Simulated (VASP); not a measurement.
# As2Se (I4/mmm) in VASP: a series of runs

The runs below take As2Se through relaxation of cell and atoms, single point, with PBE.

Everything below comes from runs of VASP 6.6.1. Logs are shortened: lines on timing, memory, paths and dates and some standing lists are left out, and cuts for length are marked.

## 1. The cell of the first run

It takes space group I4/mmm (No. 139, tetragonal). Conventional cell: a = 4.612 Å, b = 4.612 Å, c = 5.783 Å, α = 90.00°, β = 90.00°, γ = 90.00°. Within 3.6 Å of As (site symmetry -4m2) lie 4 Se at 2.72 Å and 6 As at 2.89 to 3.26 Å. Se (site symmetry 4/mmm) has 8 As at 2.72 Å within 3.6 Å.

The cell was generated, and may not be a known phase.

## 2. Relaxation of cell and atoms, PBE

Contents of INCAR:

```
PREC = Accurate ; ENCUT = 500
EDIFF = 1E-7 ; ISMEAR = 0
SIGMA = 0.2 ; LREAL = F
LASPH = T ; NELM = 120
ALGO = Normal ; ISIF = 3
LWAVE = F ; LCHARG = F
GGA = PE ; IBRION = 2
NSW = 36 ; EDIFFG = -0.08
GGA_COMPAT = F ; NELMIN = 4
```

Contents of KPOINTS:

```
regular mesh
0
Gamma
  6 6 6
```

Contents of POSCAR:

```
As2Se
1.0
   -2.3062144700      2.3062144700      2.8917198500
    2.3062144700     -2.3062144700      2.8917198500
    2.3062144700      2.3062144700     -2.8917198500
As Se
2 1
Direct
    0.7500000000      0.2500000000      0.5000000000
    0.2500000000      0.7500000000      0.5000000000
    0.0000000000      0.0000000000      0.0000000000
```

Potentials or basis: VASP PAW PBE potentials, release 64 (As, Se).

Run with:

```bash
$ cat potpaw_PBE.64/As/POTCAR potpaw_PBE.64/Se/POTCAR > POTCAR
$ mpirun -np 1 vasp_std > vasp.out
```

OUTCAR:

```text
PREC = Accurate
   ENCUT = 500
   EDIFF = 1E-7
   ISMEAR = 0
   LREAL = F
   LASPH = T
   NELM = 120
   ISIF = 3
   GGA = PE
   IBRION = 2
   NSW = 36
   EDIFFG = -0.08
   NELMIN = 4

 ion  position               nearest neighbor table
   1  0.750  0.250  0.500-   3 2.72   3 2.72   3 2.72   3 2.72   2 2.89   2 2.89
   2  0.250  0.750  0.500-   3 2.72   3 2.72   3 2.72   3 2.72   1 2.89   1 2.89
   3  0.000  0.000  0.000-   1 2.72   2 2.72   1 2.72   2 2.72   1 2.72   2 2.72   1 2.72   2 2.72

  LATTYP: Found a body centered tetragonal cell.
 ALAT       =     4.6124289400
 C/A-ratio  =     1.2538815828

  Lattice vectors:

 A1 = (  -2.3062144700,   2.3062144700,   2.8917198500)
 A2 = (   2.3062144700,  -2.3062144700,   2.8917198500)
 A3 = (   2.3062144700,   2.3062144700,  -2.8917198500)

Analysis of symmetry for initial positions (statically):
=====================================================================
 Subroutine PRICEL returns:
 Original cell was already a primitive cell.

 Routine SETGRP: Setting up the symmetry group for a
 body centered tetragonal supercell.

 Subroutine GETGRP returns: Found 16 space group operations
 (whereof 16 operations were pure point group operations)
 out of a pool of 16 trial point group operations.

The static configuration has the point symmetry D_4h.

Analysis of symmetry for dynamics (positions and initial velocities):
=====================================================================
 Subroutine PRICEL returns:
 Original cell was already a primitive cell.

 Routine SETGRP: Setting up the symmetry group for a
 body centered tetragonal supercell.

 Subroutine GETGRP returns: Found 16 space group operations
 (whereof 16 operations were pure point group operations)
 out of a pool of 16 trial point group operations.

The dynamic configuration has the point symmetry D_4h.

 Subroutine INISYM returns: Found 16 space group operations
 (whereof 16 operations are pure point group operations),
 and found     1 'primitive' translations

----------------------------------------------------------------------------------------

                                     Primitive cell

  volume of cell :      61.5199

  direct lattice vectors                    reciprocal lattice vectors
    -2.306214470  2.306214470  2.891719850     0.000000000  0.216805508  0.172907483
     2.306214470 -2.306214470  2.891719850     0.216805508  0.000000000  0.172907483
[... 91 lines left out ...]
   IBRION =      2    ionic relax: 0-MD 1-quasi-New 2-CG
   NFREE  =      1    steps in history (QN), initial steepest desc. (CG)
   ISIF   =      3    stress and relaxation
   ISYM   =      2    0-nonsym 1-usesym 2-fastsym
   POTIM  = 0.5000    time-step for ionic-motion
   TEBEG  =    0.0;   TEEND  =   0.0 temperature during run
   PSTRESS=    0.0 pullay stress
   NELECT =      16.0000    total number of electrons
   NUPDOWN=      -1.0000    fix difference up-down
   EMIN   =  10.00;   EMAX   =-10.00  energy-range for DOS
   EFERMI =   0.00;   METHOD = LEGACY
   ISMEAR =     0;   SIGMA  =   0.20  broadening in eV -4-tet -1-fermi 0-gaus
   EFERMI_NEDOS =   21; number of points for ismear=-14 and -15
   IALGO  =     38    algorithm
   IMIX   =      4    mixing-type and parameters
     AMIX     =   0.40;   BMIX     =  1.00
     AMIX_MAG =   1.60;   BMIX_MAG =  1.00
  volume/ion in A,a.u.               =      20.51       138.39
  Fermi-wavevector in a.u.,A,eV,Ry     =   1.044984  1.974733 14.857446  1.091991
  Thomas-Fermi vector in A             =   2.179760
   LORBIT       =      0    0 simple, 1 ext, 2 COOP (PROOUT), +10 PAW based schemes
   GGA     = PE    functional components
   LHFCALC =     F    Hartree Fock is set to
   AEXX    =    0.0000 exact exchange contribution
   IVDW    =     0    specifies the selected vdW correction
   LEPSILON=     F    determine dielectric tensor
   LRPA    =     F    only Hartree local field effects (RPA)
 conjugate gradient relaxation of ions
 non-spin polarized calculation
 Gauss-broadening in eV      SIGMA  =   0.20
  energy-cutoff  :      500.00
  volume of cell :       61.52
 maximum number of plane-waves:      1592
   NGX = 15   NGY = 15   NGZ = 15

--------------------------------------- Ionic step        1  -------------------------------------------

 number of electron      16.0000001 magnetization

 Free energy of the ion-electron system (eV)
  ---------------------------------------------------
  ext. energy  EPLUGINS =         0.00000000
  ---------------------------------------------------
  free energy    TOTEN  =       -10.78197473 eV

  energy without entropy =      -10.75056886  energy(sigma->0) =      -10.76627180

 E-fermi :   6.0303     XC(G=0): -10.2489

 val. band max:        5.9912456385   @ k =  -0.3333  -0.3333   0.3333
 cond. band min:       6.0738077636   @ k =  -0.3333  -0.3333   0.1667
 fundamental gap:      0.0825621251
 Fermi energy:         6.0303369818

 k-point     1 :       0.0000    0.0000    0.0000
  band No.  band energies     occupation
      1     -10.5838      2.00000
      2      -3.0085      2.00000
      3      -2.2945      2.00000
      4       1.3717      2.00000
      5       1.3717      2.00000
      6       2.0800      2.00000
      7       2.1482      2.00000
      8       3.3139      2.00000
      9       3.3139      2.00000
     10       7.5549      0.00000
     11       7.5549      0.00000
     12       9.4792      0.00000
[... 449 lines left out ...]
  FREE ENERGIE OF THE ION-ELECTRON SYSTEM (eV)
  ---------------------------------------------------
  free  energy   TOTEN  =       -11.0383119174 eV

  energy  without entropy=      -11.0032492991  energy(sigma->0) =      -11.02078061

[... ionic steps 4 to 10 ...]

--------------------------------------- Ionic step       11  -------------------------------------------

 number of electron      16.0000001 magnetization

------------------------ aborting loop because EDIFF is reached ----------------------------------------
[... 69 lines left out ...]
--------------------------------------- Ionic step       13  -------------------------------------------

 number of electron      16.0000000 magnetization

 Free energy of the ion-electron system (eV)
  ---------------------------------------------------
  ext. energy  EPLUGINS =         0.00000000
  ---------------------------------------------------
  free energy    TOTEN  =       -11.30361234 eV

  energy without entropy =      -11.27358501  energy(sigma->0) =      -11.28859867

 E-fermi :   4.0618     XC(G=0):  -9.5283

 val. band max:        4.0545257741   @ k =   0.1667   0.1667   0.1667
 cond. band min:       4.0627342454   @ k =  -0.1667   0.1667   0.1667
 fundamental gap:      0.0082084713
 Fermi energy:         4.0618056904

 k-point     1 :       0.0000    0.0000    0.0000
  band No.  band energies     occupation
      1     -10.8458      2.00000
      2      -6.2072      2.00000
      3      -3.3594      2.00000
      4      -0.8473      2.00000
      5       0.0912      2.00000
      6       0.0912      2.00000
      7       1.9505      2.00000
      8       3.6290      1.99779
      9       3.6290      1.99779
     10       5.0499      0.00000
     11       5.0499      0.00000
     12       7.8894      0.00000
[... 375 lines left out ...]
  FREE ENERGIE OF THE ION-ELECTRON SYSTEM (eV)
  ---------------------------------------------------
  free  energy   TOTEN  =       -11.3036123413 eV

  energy  without entropy=      -11.2735850053  energy(sigma->0) =      -11.28859867

 reached required accuracy - stopping structural energy minimisation
```

Run time: 2.4 min. Hardware: 1 thread of Intel Xeon (Emerald Rapids), shared host; peak memory 0.19 GiB.

What came out:

```
Free energy                           : -11.3036 eV
Relaxed volume                        : 23.90 Å³/atom
Relaxed cell                          : a = 4.536 Å, b = 4.536 Å, c = 4.536 Å, α = 108.05°, β = 108.05°, γ = 112.35°
Space group after relaxing (to 0.1 Å) : I4/mmm (No. 139)
Energy gained by relaxing             : 173.9 meV/atom
Ionic steps                           : 13
Pressure after relaxing               : 0.0 GPa
Band gap on the k mesh                : zero (bands 8 and 9 overlap by 3.13 eV)
```

The path:
```tsv
step	energy change (eV)	largest force (eV/Å)	pressure (GPa)	volume (Å³)
1	0.0000	0.0000	10.12	61.52
2	-0.2280	0.0000	-2.85	73.77
3	-0.2563	0.0000	-0.28	70.27
4	-0.2844	0.0000	-0.21	70.26
5	-0.3659	0.0000	0.27	70.04
6	-0.4894	0.0000	3.17	68.69
7	-0.4675	0.0000	1.13	69.43
8	-0.5019	0.0000	2.10	69.01
9	-0.5019	0.0000	2.34	68.93
10	-0.5139	0.0000	1.30	70.62
11	-0.5139	0.0000	1.34	70.55
12	-0.5212	0.0000	0.32	71.43
13	-0.5216	0.0000	0.00	71.71
```

Final structure:
```xyz
3
Lattice="-2.6646 2.6646 2.5251 2.6646 -2.6646 2.5251 2.6646 2.6646 -2.5251" Properties=species:S:1:pos:R:3 pbc="T T T"
As    0.0000    2.6646    1.2625
As    2.6646    0.0000    1.2625
Se    0.0000    0.0000    0.0000
```

Caveat: the volume moved by over 15 % at a fixed basis, so the end points are rough.

## 3. Single point, PBE

This run uses another cell than the first one, of 23.83 Å³/atom.

Contents of INCAR:

```
SYSTEM = As2Se
PREC = Accurate
ENCUT = 500
EDIFF = 1E-6
ISMEAR = 0
SIGMA = 0.2
LREAL = .False.
LASPH = .True.
NELM = 120
ALGO = Normal
ISIF = 2
LWAVE = .False.
LCHARG = .True.
GGA = PE
LELF = .True.
LVHAR = .True.
NBANDS = 15
GGA_COMPAT = .False.
```

Contents of KPOINTS:

```
regular mesh
0
Gamma
  6 6 6
  0 0 0
```

Contents of POSCAR:

```
As2Se
1.0
   -2.6620582123      2.6620582123      2.5224209850
    2.6620582123     -2.6620582123      2.5224209850
    2.6620582123      2.6620582123     -2.5224209850
As Se
2 1
Direct
    0.7500000000      0.2500000000      0.5000000000
    0.2500000000      0.7500000000      0.5000000000
    0.0000000000      0.0000000000      0.0000000000
```

Potentials or basis: VASP PAW PBE potentials, release 64 (As, Se).

Run with:

```bash
$ cat potpaw_PBE.64/As/POTCAR potpaw_PBE.64/Se/POTCAR > POTCAR
$ mpirun -np 1 vasp_std > vasp.out
```

Wall time 56 s (1 thread of Intel Xeon (Emerald Rapids), shared host); peak memory 0.21 GiB.

The run converged. Its results:

* Free energy: -11.3053 eV
* Pressure: 0.2 GPa
* Band gap on the k mesh: zero (bands 8 and 9 overlap by 3.14 eV)

Levels at points of the mesh, in eV from the Fermi level:
```
           k point  band 4  band 5  band 6  band 7  band 8  band 9  band 10  band 11  band 12  band 13
(0.00, 0.00, 0.00)   -4.92   -3.98   -3.98   -2.12   -0.44   -0.44     0.99     0.99     3.82     4.98
(0.50, 0.00, 0.00)   -4.73   -3.70   -1.80   -1.72   -0.53    0.94     1.22     1.78     3.75     8.06
(0.50, 0.50, 0.00)   -5.98   -3.72   -2.61   -1.30   -1.18   -0.79     2.50     3.36     4.34     7.93
(0.50, 0.50, 0.50)   -6.03   -6.03   -5.10   -0.72    1.89    1.89     2.55     2.55     5.26     8.81
```

## 4. Single point, PBE

Contents of INCAR:

```
ALGO = Normal
EDIFF = 1E-6
ENCUT = 500
GGA = PE
GGA_COMPAT = False
ISIF = 2
ISMEAR = 0
LASPH = True
LCHARG = True
LELF = True
LREAL = False
LVHAR = True
LWAVE = False
NBANDS = 25
NELM = 120
PREC = Accurate
SIGMA = 0.2
```

Contents of KPOINTS:

```
k-points
0
Gamma
  5 5 5
```

Contents of POSCAR:

```
As2Se
1.0
   -1.9315648832      1.9315648832      8.6332221055
    1.9315648832     -1.9315648832      8.6332221055
    1.9315648832      1.9315648832     -8.6332221055
As Se
4 2
Direct
    0.5000000000      0.0000000000      0.5000000000
    0.0000000000      0.5000000000      0.5000000000
    0.1644332701      0.1644332701      0.0000000000
    0.8355667299      0.8355667299      0.0000000000
    0.3169083508      0.3169083508      0.0000000000
    0.6830916492      0.6830916492      0.0000000000
```

Run with:

```bash
$ cat potpaw_PBE.64/As/POTCAR potpaw_PBE.64/Se/POTCAR > POTCAR
$ mpirun -np 1 vasp_std > vasp.out
```

It took 3.1 min on 1 thread of Intel Xeon 8481C, shared host; peak memory 0.64 GiB.

Results (log left out):

| Item | Value |
| --- | --- |
| Free energy | -24.2205 eV |
| Pressure | -0.1 GPa |
| Largest force | 0.024 eV/Å |
| Band gap on the k mesh | zero (bands 16 and 17 overlap by 1.84 eV) |

Forces in eV/Å, atoms in the order of the input:
```
As   0.000  0.000  0.000
As   0.000  0.000  0.000
As   0.000  0.000 -0.024
As   0.000  0.000  0.024
Se   0.000  0.000  0.010
Se   0.000  0.000 -0.010
```

Stress tensor (GPa, compression positive):
```
-0.15  0.00  0.00
 0.00 -0.15  0.00
 0.00  0.00 -0.01
```

Levels at points of the mesh, in eV from the Fermi level:
```csv
k point,band 14,band 15,band 16,band 17,band 18,band 19
"(0.00, 0.00, 0.00)",-2.53,-1.30,1.35,1.89,2.41,2.86
```

## 5. Summary

```tsv
task	cell	k mesh	gap on the mesh (eV)	pressure (GPa)
relaxation of cell and atoms	relaxed from a = 4.359 Å, angles 116.1, 116.1, 96.9°, 3 atoms, atomic positions A	6 × 6 × 6	none	0.0
single point	a = 4.532 Å, angles 108.0, 108.0, 112.4°, 3 atoms, atomic positions A	6 × 6 × 6	none	0.2
single point	a = 9.055 Å, angles 155.4, 155.4, 35.1°, 6 atoms, atomic positions B	5 × 5 × 5	none	-0.1
```

Alike in all rows: level PBE; potentials or basis VASP PAW PBE potentials, release 64 (As, Se); no spin polarisation; cutoff (eV) 500; smearing gaussian 0.2 eV.

Caveats: the volume moved by over 15 % at a fixed basis, so the end points are rough (at least some runs).

Absolute energies hang on the potentials; compare differences alone.

The gap in the log of VASP goes by the Fermi energy; the results here count the filled bands.